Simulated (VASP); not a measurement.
# Zr3MoSeS (an interface model) in VASP: single point with PBEsol+D3(BJ)

Aim: the single point of Zr3MoSeS (an interface model) with PBEsol+D3(BJ).

Program: VASP 6.6.1. These are calculated values, not measurements. Logs are shortened: lines on timing, memory, paths and dates and some standing lists are left out, and cuts for length are marked.

## (1) The cell of the first run

The cell holds layers of an interface, 6 atoms: a = 3.176 Å, b = 3.176 Å, c = 25.130 Å, α = 90.00°, β = 90.00°, γ = 120.00°.

## (2) Single point, PBEsol+D3(BJ)

File INCAR:

```
PREC = Accurate
ENCUT = 400
EDIFF = 1E-6
ISMEAR = 1
SIGMA = 0.1
LREAL = F
LASPH = T
NELM = 120
ALGO = Normal
ISIF = 2
LWAVE = F
LCHARG = F
LDIPOL = T
IDIPOL = 3
DIPOL = 0.5 0.5 0.508
GGA = PS
IVDW = 12
NBANDS = 40
GGA_COMPAT = F
NELMDL = -8
```

File KPOINTS:

```
regular mesh
0
Gamma
  8 8 1
```

File POSCAR:

```
Zr3MoSeS
1.0
    3.1756117383      0.0000000000      0.0000000000
   -1.5878058692      2.7501604379      0.0000000000
    0.0000000000      0.0000000000     25.1298154914
Zr S Mo Se
3 1 1 1
Direct
    0.3333333333      0.6666666667      0.2785535772
    0.6666666667      0.3333333333      0.3739989040
    0.3333333333      0.6666666667      0.4741069646
    0.3333333333      0.6666666667      0.5768096001
    0.6666666667      0.3333333333      0.6390124231
    0.3333333333      0.6666666667      0.7068441017
```

Potentials or basis: VASP PAW PBE potentials, release 64 (Zr_sv, S, Mo_sv, Se).

Launch:

```sh
$ cat potpaw_PBE.64/Zr_sv/POTCAR potpaw_PBE.64/S/POTCAR potpaw_PBE.64/Mo_sv/POTCAR potpaw_PBE.64/Se/POTCAR > POTCAR
$ mpirun -np 1 vasp_std > vasp.out
```

OUTCAR:

```text
PREC = Accurate
   ENCUT = 400
   EDIFF = 1E-6
   ISMEAR = 1
   LREAL = F
   LASPH = T
   NELM = 120
   ISIF = 2
   GGA = PS
   IVDW = 12
   NELMDL = -8
 IVDW          = 12

 ion  position               nearest neighbor table
   1  0.333  0.667  0.279-   2 3.02   2 3.02   2 3.02
   2  0.667  0.333  0.374-   1 3.02   1 3.02   1 3.02   3 3.11   3 3.11   3 3.11
   3  0.333  0.667  0.474-   4 2.58   2 3.11   2 3.11   2 3.11
   4  0.333  0.667  0.577-   5 2.41   5 2.41   5 2.41   3 2.58
   5  0.667  0.333  0.639-   4 2.41   4 2.41   4 2.41   6 2.50   6 2.50   6 2.50
   6  0.333  0.667  0.707-   5 2.50   5 2.50   5 2.50

  LATTYP: Found a hexagonal cell.
 ALAT       =     3.1756117383
 C/A-ratio  =     7.9133778189

  Lattice vectors:

 A1 = (   3.1756117383,   0.0000000000,   0.0000000000)
 A2 = (  -1.5878058692,   2.7501604379,   0.0000000000)
 A3 = (   0.0000000000,   0.0000000000,  25.1298154914)

Analysis of symmetry for initial positions (statically):
=====================================================================
 Subroutine PRICEL returns:
 Original cell was already a primitive cell.

 Routine SETGRP: Setting up the symmetry group for a
 hexagonal supercell.

 Subroutine GETGRP returns: Found  6 space group operations
 (whereof  6 operations were pure point group operations)
 out of a pool of 24 trial point group operations.

The static configuration has the point symmetry C_3v.

Analysis of symmetry for dynamics (positions and initial velocities):
=====================================================================
 Subroutine PRICEL returns:
 Original cell was already a primitive cell.

 Routine SETGRP: Setting up the symmetry group for a
 hexagonal supercell.

 Subroutine GETGRP returns: Found  6 space group operations
 (whereof  6 operations were pure point group operations)
 out of a pool of 24 trial point group operations.

The dynamic configuration has the point symmetry C_3v.

 Subroutine INISYM returns: Found  6 space group operations
 (whereof  6 operations are pure point group operations),
 and found     1 'primitive' translations

----------------------------------------------------------------------------------------

                                     Primitive cell

  volume of cell :     219.4698

  direct lattice vectors                    reciprocal lattice vectors
     3.175611738  0.000000000  0.000000000     0.314899957  0.181807575  0.000000000
    -1.587805869  2.750160438  0.000000000     0.000000000  0.363615150  0.000000000
     0.000000000  0.000000000 25.129815491     0.000000000  0.000000000  0.039793368

  length of vectors
     3.175611738  3.175611738 25.129815491     0.363615150  0.363615150  0.039793368

  position of ions in fractional coordinates (direct lattice)
     0.333333333  0.666666667  0.278553577
     0.666666667  0.333333333  0.373998904
     0.333333333  0.666666667  0.474106965
     0.333333333  0.666666667  0.576809600
     0.666666667  0.333333333  0.639012423
     0.333333333  0.666666667  0.706844102

  ion indices of the primitive-cell ions
   primitive index   ion index
                 1           1
                 2           2
                 3           3
                 4           4
                 5           5
                 6           6

----------------------------------------------------------------------------------------

 KPOINTS: regular mesh

Automatic generation of k-mesh.
 Grid dimensions read from file:
 generate k-points for:    8    8    1

 Generating k-lattice:

  Cartesian coordinates                     Fractional coordinates (reciprocal lattice)
     0.039362495  0.022725947  0.000000000     0.125000000  0.000000000  0.000000000
     0.000000000  0.045451894  0.000000000     0.000000000  0.125000000  0.000000000
     0.000000000  0.000000000  0.039793368     0.000000000  0.000000000  1.000000000

  Length of vectors
     0.045451894  0.045451894  0.039793368

  Shift w.r.t. Gamma in fractional coordinates (k-lattice)
     0.000000000  0.000000000  0.000000000

 Subroutine IBZKPT returns following result:
 ===========================================

 Found     10 irreducible k-points:

 Following reciprocal coordinates:
            Coordinates               Weight
  0.000000  0.000000  0.000000      1.000000
  0.125000  0.000000  0.000000      6.000000
  0.250000  0.000000  0.000000      6.000000
  0.375000  0.000000  0.000000      6.000000
  0.500000  0.000000  0.000000      3.000000
  0.125000  0.125000  0.000000      6.000000
  0.250000  0.125000  0.000000     12.000000
  0.375000  0.125000  0.000000     12.000000
  0.250000  0.250000  0.000000      6.000000
  0.375000  0.250000  0.000000      6.000000
   k-points           NKPTS =     10   k-points in BZ     NKDIM =     10   number of bands    NBANDS=     40
   number of dos      NEDOS =    301   number of ions     NIONS =      6
   total plane-waves  NPLWV =  96768
   dimension x,y,z NGX =    24 NGY =   24 NGZ =  168
   dimension x,y,z NGXF=    48 NGYF=   48 NGZF=  336
   ions per type =               3   1   1   1
   NGX,Y,Z   is equivalent  to a cutoff of  12.56, 12.56, 11.11 a.u.
   NGXF,Y,Z  is equivalent  to a cutoff of  25.13, 25.13, 22.23 a.u.
 SYSTEM =  unknown system
   PREC   = accura    normal or accurate (medium, high low for compatibility)
   ISTART =      0    job   : 0-new  1-cont  2-samecut
   ICHARG =      2    charge: 1-file 2-atom 10-const
   ISPIN  =      1    spin polarized calculation?
   LNONCOLLINEAR =      F non collinear calculations
   LSORBIT =      F    spin-orbit coupling
   LASPH  =      T    aspherical Exc in radial PAW
   ENCUT  =  400.0 eV  29.40 Ry    5.42 a.u.   5.18  5.18 40.98*2*pi/ulx,y,z
   NELM   =    120;   NELMIN=  2; NELMDL= -8     # of ELM steps
   EDIFF  = 0.1E-05   stopping-criterion for ELM
   LREAL  =      F    real-space projection
   EDIFFG = 0.1E-04   stopping-criterion for IOM
   NSW    =      0    number of steps for IOM
   IBRION =     -1    ionic relax: 0-MD 1-quasi-New 2-CG
   NFREE  =      0    steps in history (QN), initial steepest desc. (CG)
   ISIF   =      2    stress and relaxation
   ISYM   =      2    0-nonsym 1-usesym 2-fastsym
   POTIM  = 0.5000    time-step for ionic-motion
   TEBEG  =    0.0;   TEEND  =   0.0 temperature during run
   PSTRESS=    0.0 pullay stress
   NELECT =      62.0000    total number of electrons
   NUPDOWN=      -1.0000    fix difference up-down
   EMIN   =  10.00;   EMAX   =-10.00  energy-range for DOS
   EFERMI =   0.00;   METHOD = LEGACY
   ISMEAR =     1;   SIGMA  =   0.10  broadening in eV -4-tet -1-fermi 0-gaus
   EFERMI_NEDOS =   21; number of points for ismear=-14 and -15
   IALGO  =     38    algorithm
   IMIX   =      4    mixing-type and parameters
     AMIX     =   0.40;   BMIX     =  1.00
     AMIX_MAG =   1.60;   BMIX_MAG =  1.00
  volume/ion in A,a.u.               =      36.58       246.84
  Fermi-wavevector in a.u.,A,eV,Ry     =   1.074188  2.029922 15.699502  1.153881
  Thomas-Fermi vector in A             =   2.210009
   LORBIT       =      0    0 simple, 1 ext, 2 COOP (PROOUT), +10 PAW based schemes
   GGA     = PS    functional components
   LHFCALC =     F    Hartree Fock is set to
   AEXX    =    0.0000 exact exchange contribution
   IVDW    =    12    specifies the selected vdW correction
   LEPSILON=     F    determine dielectric tensor
   LRPA    =     F    only Hartree local field effects (RPA)
 non-spin polarized calculation
 Methfessel and Paxton  Order N= 1 SIGMA  =   0.10
  energy-cutoff  :      400.00
  volume of cell :      219.47
 maximum number of plane-waves:      4018
 NGX is ok and might be reduce to    24
   NGX = 11   NGY = 11   NGZ = 81

 dipolmoment           0.000000      0.000000      0.001402 electrons x Angstroem

 number of electron      61.9999999 magnetization

 dipolmoment           0.000000      0.000000     -0.012850 electrons x Angstroem

 Free energy of the ion-electron system (eV)
  ---------------------------------------------------
  ext. energy  EPLUGINS =         0.00000000
  ---------------------------------------------------
  free energy    TOTEN  =       -48.57845429 eV

  energy without entropy =      -48.57509228  energy(sigma->0) =      -48.57733362

 E-fermi :   3.0068     XC(G=0):  -6.8438

 val. band max:        2.9876144696   @ k =   0.0000   0.0000   0.0000
 cond. band min:       3.0096734451   @ k =   0.1250   0.1250   0.0000
 fundamental gap:      0.0220589756
 Fermi energy:         3.0067917813

 k-point     1 :       0.0000    0.0000    0.0000
  band No.  band energies     occupation
      1     -58.8155      2.00000
      2     -45.6821      2.00000
      3     -45.5952      2.00000
      4     -45.2102      2.00000
      5     -33.0581      2.00000
      6     -32.7860      2.00000
[... 32 lines left out ...]
     39       4.4995     -0.00000
     40       5.1336      0.00000

 k-point     2 :       0.1250    0.0000    0.0000
  band No.  band energies     occupation
      1     -58.8098      2.00000
      2     -45.6654      2.00000
      3     -45.5794      2.00000
      4     -45.1968      2.00000
      5     -33.0463      2.00000
      6     -32.8440      2.00000
[... 32 lines left out ...]
     39       4.5051     -0.00000
     40       4.8427     -0.00000

 k-point     3 :       0.2500    0.0000    0.0000
  band No.  band energies     occupation
      1     -58.7958      2.00000
      2     -45.6247      2.00000
      3     -45.5408      2.00000
      4     -45.1645      2.00000
      5     -33.0176      2.00000
      6     -32.9823      2.00000
[... 251 lines left out ...]
  band No.  band energies     occupation
      1     -58.7760      2.00000
      2     -45.5668      2.00000
      3     -45.4854      2.00000
      4     -45.1184      2.00000
      5     -33.1015      2.00000
      6     -32.9767      2.00000
[... 32 lines left out ...]
     39       5.2042      0.00000
     40       6.0379      0.00000

 k-point    10 :       0.3750    0.2500    0.0000
  band No.  band energies     occupation
      1     -58.7719      2.00000
      2     -45.5547      2.00000
      3     -45.4738      2.00000
      4     -45.1089      2.00000
      5     -33.1059      2.00000
      6     -32.9938      2.00000
[... 32 lines left out ...]
     39       5.4191      0.00000
     40       6.2913      0.00000

------------------------ aborting loop because EDIFF is reached ----------------------------------------

 vacuum level on the upper side and lower side of the slab       (xc-potential included)        -0.679        -0.395

 Edisp (eV)   -2.51902

 E8    (eV) :    -1.7802

  FORCE on cell =-STRESS in cart. coord.  units (eV):
  Direction    XX          YY          ZZ          XY          YZ          ZX
  --------------------------------------------------------------------------------------
  -------------------------------------------------------------------------------------
  Total      -2.56575    -2.56575     0.14187     0.00000     0.00000    -0.00000
  in kB     -18.73053   -18.73053     1.03569     0.00000     0.00000    -0.00000
  external pressure =      -12.14 kB  Pullay stress =        0.00 kB

 VOLUME and BASIS-vectors are now :
 -----------------------------------------------------------------------------
  energy-cutoff  :      400.00
  volume of cell :      219.47
      direct lattice vectors                 reciprocal lattice vectors
     3.175611738  0.000000000  0.000000000     0.314899957  0.181807575  0.000000000
    -1.587805869  2.750160438  0.000000000     0.000000000  0.363615150  0.000000000
     0.000000000  0.000000000 25.129815491     0.000000000  0.000000000  0.039793368

 POSITION                                       TOTAL-FORCE (eV/Angst)
 -----------------------------------------------------------------------------------
     -0.00000      1.83344      7.00000         0.000000     -0.000000     -0.037580
      1.58781      0.91672      9.39852        -0.000000      0.000000      0.024223
     -0.00000      1.83344     11.91422        -0.000000      0.000000     -0.021283
     -0.00000      1.83344     14.49512         0.000000     -0.000000      0.000025
      1.58781      0.91672     16.05826         0.000000     -0.000000     -0.032876
     -0.00000      1.83344     17.76286        -0.000000     -0.000000      0.067491
 -----------------------------------------------------------------------------------
    total drift:                                0.000000     -0.000000      0.003944

  FREE ENERGIE OF THE ION-ELECTRON SYSTEM (eV)
  ---------------------------------------------------
  free  energy   TOTEN  =       -51.0974729552 eV

  energy  without entropy=      -51.0941109493  energy(sigma->0) =      -51.09635229

 vacuum level on the upper side and lower side of the slab         6.672         6.965
```

Run time: 2.8 min. Hardware: 1 thread of Intel Xeon (Emerald Rapids), shared host; peak memory 0.32 GiB.

Results:

| Item | Value |
| --- | --- |
| Free energy | -51.0975 eV |
| Largest force | 0.067 eV/Å |
| Band gap on the k mesh | zero (bands 31 and 32 overlap by 1.11 eV) |
| Dispersion energy per atom | -0.420 eV |

Forces in eV/Å, atoms in the order of the input:
```
Zr   0.000  0.000 -0.038
Zr   0.000  0.000  0.024
Zr   0.000  0.000 -0.021
S    0.000  0.000  0.000
Mo   0.000  0.000 -0.033
Se   0.000  0.000  0.067
```

Caveat: the PAW data sets were made with another functional, which shifts forces and pressure a little.

The gap in the log of VASP goes by the Fermi energy; the results here count the filled bands.